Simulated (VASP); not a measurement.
# LiSi12N16 (a cell with a defect) in VASP: single point with PBE

Aim: the single point of LiSi12N16 (a cell with a defect) with PBE.

All numbers are computed with VASP 6.6.1; they aren't measurements. Logs are shortened: lines on timing, memory, paths and dates and some standing lists are left out, and cuts for length are marked.

## (1) The cell of the first run

The cell holds a defect, 29 atoms: a = 7.663 Å, b = 7.663 Å, c = 5.852 Å, α = 90.00°, β = 90.00°, γ = 120.00°.

## (2) Single point, PBE

Input file INCAR:

```
  PREC = Accurate
  ENCUT = 650
  EDIFF = 1E-6
  ISMEAR = -1
  SIGMA = 0.01
  LREAL = F
  LASPH = T
  NELM = 120
  ALGO = Normal
  ISIF = 2
  LWAVE = F
  LCHARG = F
  GGA = PE
  NBANDS = 86
  NELECT = 130.0
  GGA_COMPAT = F
```

Input file KPOINTS:

```
Automatic mesh
0
Gamma
  1 1 1
  0.25 0.25 0.25
```

Input file POSCAR:

```
LiSi12N16
1.0
    7.6633883300      0.0000000000      0.0000000000
   -3.8316941700      6.6366889800      0.0000000000
    0.0000000000      0.0000000000      5.8522780000
Si N Li
12 16 1
Direct
    0.2317111443      0.8257275603      0.3765581539
    0.4064880250      0.2322804345      0.1288151383
    0.8247193439      0.5933559659      0.1282982456
    0.1756414843      0.4081387584      0.3757844381
    0.5940135397      0.7697363874      0.3753353822
    0.7680800766      0.1757240702      0.1275559705
    0.2353656509      0.8266701990      0.8779268517
    0.4074385525      0.2337156381      0.6263234590
    0.8252045151      0.5922632523      0.6257918711
    0.1745852590      0.4106365400      0.8770560797
    0.5912896060      0.7660652797      0.8765198782
    0.7665910806      0.1751596321      0.6250338757
    0.3342080007      0.6682066936      0.3748998253
    0.6660247214      0.3334658301      0.1269900370
    0.9693917278      0.6682827858      0.3774034658
    0.2999372673      0.9709673030      0.1270746195
    0.6699225550      0.7003436524      0.1255705898
    0.3310404864      0.3018815566      0.3776266268
    0.0306302301      0.3327202776      0.1257112188
    0.6997495492      0.0309000468      0.3760460457
    0.3341906518      0.6681425050      0.8722012181
    0.6660144457      0.3334468448      0.6327554843
    0.9704135408      0.6805503488      0.8769846545
    0.2938073235      0.9711891004      0.6283592475
    0.6764373220      0.7064879813      0.6265686627
    0.3183799742      0.2902424697      0.8772765067
    0.0303542997      0.3265664560      0.6268892216
    0.7115212230      0.0298908086      0.8756277470
    0.0001736551      0.0005216457     -0.1927912515
```

Potentials or basis: VASP PAW PBE potentials, release 64 (Si, N, Li_sv).

Run with:

```console
> cat potpaw_PBE.64/Si/POTCAR potpaw_PBE.64/N/POTCAR potpaw_PBE.64/Li_sv/POTCAR > POTCAR
> mpirun -np 1 vasp_std > vasp.out
```

OUTCAR:

```text
PREC = Accurate
   ENCUT = 650
   EDIFF = 1E-6
   ISMEAR = -1
   LREAL = F
   LASPH = T
   NELM = 120
   ISIF = 2
   GGA = PE
   NELECT = 130.0

 ion  position               nearest neighbor table
   1  0.232  0.826  0.377-  13 1.74  16 1.75  15 1.75  24 1.76   7 2.92   7 2.93   4 3.01   5 3.01
                             2 3.07   3 3.08   9 3.08   8 3.08
   2  0.406  0.232  0.129-  14 1.74  16 1.74  18 1.75  26 1.77   8 2.91   8 2.94   3 3.01   6 3.01
                             4 3.07   1 3.07   7 3.08  10 3.10
   3  0.825  0.593  0.128-  14 1.74  15 1.75  17 1.75  23 1.76   9 2.91   9 2.94   6 3.01   2 3.01
                             5 3.07   1 3.08  11 3.08   7 3.10
   4  0.176  0.408  0.376-  13 1.74  18 1.75  19 1.75  27 1.76  10 2.92  10 2.93   1 3.01   5 3.01
                             2 3.07   8 3.08   6 3.08  12 3.09
   5  0.594  0.770  0.375-  13 1.74  20 1.74  17 1.75  25 1.76  11 2.92  11 2.93   4 3.01   1 3.01
                             6 3.07  12 3.07   3 3.07   9 3.09
   6  0.768  0.176  0.128-  14 1.74  20 1.74  19 1.75  28 1.77  12 2.91  12 2.94   3 3.01   2 3.01
                             5 3.07   4 3.08  10 3.08  11 3.10
   7  0.235  0.827  0.878-  21 1.72  16 1.75  24 1.75  23 1.76  29 2.76   1 2.92   1 2.93  10 2.98
                            11 2.99   2 3.08   8 3.09   3 3.10   9 3.10
   8  0.407  0.234  0.626-  22 1.73  18 1.74  24 1.75  26 1.76   2 2.91   2 2.94   9 3.00  12 3.00
                             4 3.08   1 3.08   7 3.09  10 3.10
   9  0.825  0.592  0.626-  22 1.73  15 1.74  25 1.75  23 1.76   3 2.91   3 2.94  12 3.00   8 3.00
[... 10 lines left out ...]
  16  0.300  0.971  0.127-   2 1.74   7 1.75   1 1.75
  17  0.670  0.700  0.126-  11 1.74   3 1.75   5 1.75
  18  0.331  0.302  0.378-   8 1.74   2 1.75   4 1.75
[... 9 lines left out ...]
  28  0.712  0.030  0.876-  11 1.75  12 1.76   6 1.77
  29  0.000  0.001  0.807-  11 2.75   7 2.76  10 2.76

  LATTYP: Found a hexagonal cell.
 ALAT       =     7.6633883300
 C/A-ratio  =     0.7636671597

  Lattice vectors:

 A1 = (   7.6633883300,   0.0000000000,   0.0000000000)
 A2 = (  -3.8316941700,   6.6366889800,   0.0000000000)
 A3 = (   0.0000000000,   0.0000000000,   5.8522780000)

Analysis of symmetry for initial positions (statically):
=====================================================================
 Subroutine PRICEL returns:
 Original cell was already a primitive cell.

 Routine SETGRP: Setting up the symmetry group for a
 hexagonal supercell.

 Subroutine GETGRP returns: Found  1 space group operations
 (whereof  1 operations were pure point group operations)
 out of a pool of 24 trial point group operations.

[... 155 lines left out ...]
   ISIF   =      2    stress and relaxation
   ISYM   =      2    0-nonsym 1-usesym 2-fastsym
   POTIM  = 0.5000    time-step for ionic-motion
   TEBEG  =    0.0;   TEEND  =   0.0 temperature during run
   PSTRESS=    0.0 pullay stress
   NELECT =     130.0000    total number of electrons
   NUPDOWN=      -1.0000    fix difference up-down
   EMIN   =  10.00;   EMAX   =-10.00  energy-range for DOS
   EFERMI =   0.00;   METHOD = LEGACY
   ISMEAR =    -1;   SIGMA  =   0.01  broadening in eV -4-tet -1-fermi 0-gaus
   EFERMI_NEDOS =   21; number of points for ismear=-14 and -15
   IALGO  =     38    algorithm
   IMIX   =      4    mixing-type and parameters
     AMIX     =   0.40;   BMIX     =  1.00
     AMIX_MAG =   1.60;   BMIX_MAG =  1.00
  volume/ion in A,a.u.               =      10.26        69.26
  Fermi-wavevector in a.u.,A,eV,Ry     =   1.242101  2.347230 20.991267  1.542815
  Thomas-Fermi vector in A             =   2.376470
   LORBIT       =      0    0 simple, 1 ext, 2 COOP (PROOUT), +10 PAW based schemes
   GGA     = PE    functional components
   LHFCALC =     F    Hartree Fock is set to
   AEXX    =    0.0000 exact exchange contribution
   IVDW    =     0    specifies the selected vdW correction
   LEPSILON=     F    determine dielectric tensor
   LRPA    =     F    only Hartree local field effects (RPA)
 non-spin polarized calculation
  energy-cutoff  :      650.00
  volume of cell :      297.64
 maximum number of plane-waves:     11209
   NGX = 31   NGY = 31   NGZ = 25

 number of electron     129.9999995 magnetization

 Free energy of the ion-electron system (eV)
  ---------------------------------------------------
  ext. energy  EPLUGINS =         0.00000000
  ---------------------------------------------------
  free energy    TOTEN  =      -240.32564171 eV

  energy without entropy =     -240.32564171  energy(sigma->0) =     -240.32564171

 E-fermi :   6.5823     XC(G=0): -10.8199

 val. band max:        6.3056397426   @ k =   0.2500   0.2500   0.2500
 cond. band min:      11.6745563820   @ k =   0.5000  -0.2500   0.2500
 fundamental gap:      5.3689166395
 Fermi energy:         6.5822610779

 k-point     1 :       0.2500    0.2500    0.2500
  band No.  band energies     occupation
      1     -38.7817      2.00000
      2     -10.6806      2.00000
      3     -10.2284      2.00000
      4     -10.1623      2.00000
      5      -9.4343      2.00000
      6      -9.1350      2.00000
[... 469 lines left out ...]
     76      12.9323      0.00000
     77      13.0354      0.00000
 [bands above 77 left out]

------------------------ aborting loop because EDIFF is reached ----------------------------------------

  FORCE on cell =-STRESS in cart. coord.  units (eV):
  Direction    XX          YY          ZZ          XY          YZ          ZX
  --------------------------------------------------------------------------------------
  -------------------------------------------------------------------------------------
  Total       -8.5233568     -7.6841269    -12.1302268     -0.3088383     -0.2943892     -0.2278959
  in kB      -45.8800628    -41.3626031    -65.2953501     -1.6624343     -1.5846565     -1.2267323
  external PRESSURE =     -50.8460053 kB  Pullay stress =       0.0000000 kB

 VOLUME and BASIS-vectors are now :
 -----------------------------------------------------------------------------
  energy-cutoff  :      650.00
  volume of cell :      297.64
      direct lattice vectors                 reciprocal lattice vectors
     7.663388330  0.000000000  0.000000000     0.130490582  0.075338772  0.000000000
    -3.831694170  6.636688980  0.000000000     0.000000000  0.150677545  0.000000000
     0.000000000  0.000000000  5.852278000     0.000000000  0.000000000  0.170873632

 POSITION                                       TOTAL-FORCE (eV/Angst)
 -----------------------------------------------------------------------------------
     -1.38824      5.48010      2.20372        -0.087192     -0.089538      0.040283
      2.22505      1.54157      0.75386        -0.050776      0.081384     -0.018739
      4.04659      3.93792      0.75084         0.024005     -0.013197     -0.004229
     -0.21785      2.70869      2.19919        -0.022439      0.017225     -0.004266
      1.60276      5.10850      2.19657         0.026342     -0.087243      0.003864
      5.21278      1.16623      0.74649         0.110390      0.100966     -0.051289
[... 21 lines left out ...]
      5.33813      0.19838      5.12442        -0.052445      0.073784      0.041541
     -0.00067      0.00346      4.72401         0.001572      0.001528     -0.043291
 -----------------------------------------------------------------------------------
    total drift:                                0.000123     -0.000411      0.000749

  FREE ENERGIE OF THE ION-ELECTRON SYSTEM (eV)
  ---------------------------------------------------
  free  energy   TOTEN  =      -240.3256417090 eV

  energy  without entropy=     -240.3256417090  energy(sigma->0) =     -240.32564171
```

stdout:

```text
POSCAR found type information on POSCAR SiN Li
 POSCAR found :  3 types and      29 ions
 scaLAPACK will be used
 -----------------------------------------------------------------------------
|                                                                             |
|                                                                             |
|     You have a (more or less) 'large supercell' and for larger cells it     |
|     might be more efficient to use real-space projection operators.         |
|     Therefore, try LREAL= Auto in the INCAR file.                           |
|     Mind: For very accurate calculation, you might also keep the            |
|     reciprocal projection scheme (i.e. LREAL=.FALSE.).                      |
|                                                                             |
 -----------------------------------------------------------------------------

 LDA part: xc-table for (Slater+PW92), standard interpolation
 POSCAR, INCAR and KPOINTS ok, starting setup
 FFT: planning ... GRIDC
 FFT: planning ... GRID_SOFT
 FFT: planning ... GRID
 WAVECAR not read
 entering main loop
 the old and the new charge density differ
 old charge density:   131.00000 new  130.00000
    0.405E+01
```

Wall time 4.7 min (1 thread of Intel Xeon (Emerald Rapids), shared host); peak memory 0.57 GiB.

What came out:

```
Free energy   : -240.3256 eV
Largest force : 0.158 eV/Å
```

Forces in eV/Å, atoms in the order of the input:
```
Si  -0.087 -0.090  0.040
Si  -0.051  0.081 -0.019
Si   0.024 -0.013 -0.004
Si  -0.022  0.017 -0.004
Si   0.026 -0.087  0.004
Si   0.110  0.101 -0.051
Si  -0.096 -0.088  0.046
Si  -0.032  0.106 -0.016
Si   0.032 -0.026  0.008
Si  -0.011  0.021  0.007
Si   0.047 -0.076  0.034
Si   0.079  0.111 -0.033
N   -0.026 -0.009  0.107
N    0.030  0.012 -0.095
N    0.083  0.097 -0.052
N    0.027 -0.103 -0.025
N   -0.034  0.016  0.032
N    0.030 -0.022 -0.029
N   -0.088 -0.097  0.072
N   -0.021  0.083  0.046
N   -0.025 -0.014  0.089
N    0.031 -0.004 -0.097
N    0.088  0.085 -0.044
N    0.029 -0.080 -0.053
N   -0.031 -0.001  0.056
N    0.038  0.006 -0.050
N   -0.099 -0.103  0.034
N   -0.052  0.074  0.042
Li   0.002  0.002 -0.043
```

Caveat: the cell carries a net charge on a neutralising background, which shifts energy and pressure; the cell is charged against a uniform background, so pressure and absolute levels hang on convention.
